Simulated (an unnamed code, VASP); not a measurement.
Ta in VASP and in the unnamed code

```
Ta
1.0
    -1.62767    1.62767    1.62767
     1.62767   -1.62767    1.62767
     1.62767    1.62767   -1.62767
Ta
1
Direct
  0.00000 0.00000 0.00000
```

Alike in both runs: task single point; functional LDA; k mesh 14 × 14 × 14; occupations gaussian, width 0.6 eV; no spin polarisation.

|  | VASP | unnamed code |
| --- | --- | --- |
| version | VASP 6.6.1 | unnamed code |
| potentials or method | VASP PAW LDA potentials, release 64 (Ta_pv), cutoff 520 eV | plane waves (420 eV) with PAW, scalar-relativistic |
| valence electrons in the cell | 11 | 13 |

The unnamed code gave:

| Quantity | Value |
| --- | --- |
| pressure (GPa) | 0.6 |

Q: Which values does VASP return?

A: Pressure (GPa): 1.5.

LDA's correlation is that of Perdew and Zunger in VASP and of Perdew and Wang (1992) in the unnamed code. VASP's potentials hold 11 valence electrons a cell and the unnamed code's 13, so a difference there can come from the potentials and not from the codes.

Spin-orbit coupling is off throughout.

How long it took:

|  | VASP | unnamed code |
| --- | --- | --- |
| wall time | not given | 0.73 s |
| run on | 1 core | 2 threads |
| processor | Intel Xeon 6975P-C | Arm Neoverse V1 |
| launch command | `mpirun -np 1 vasp_std > vasp.out` | `dft run input.yaml --threads 2 --pin off --max-ram 5120MiB --backend cpu --events-out ev --progress --plain --runs-dir out` |

Each time is that of a single run on a host shared with other jobs, which can slow it. A time includes anything else that the run computed. The unnamed code was a development build.
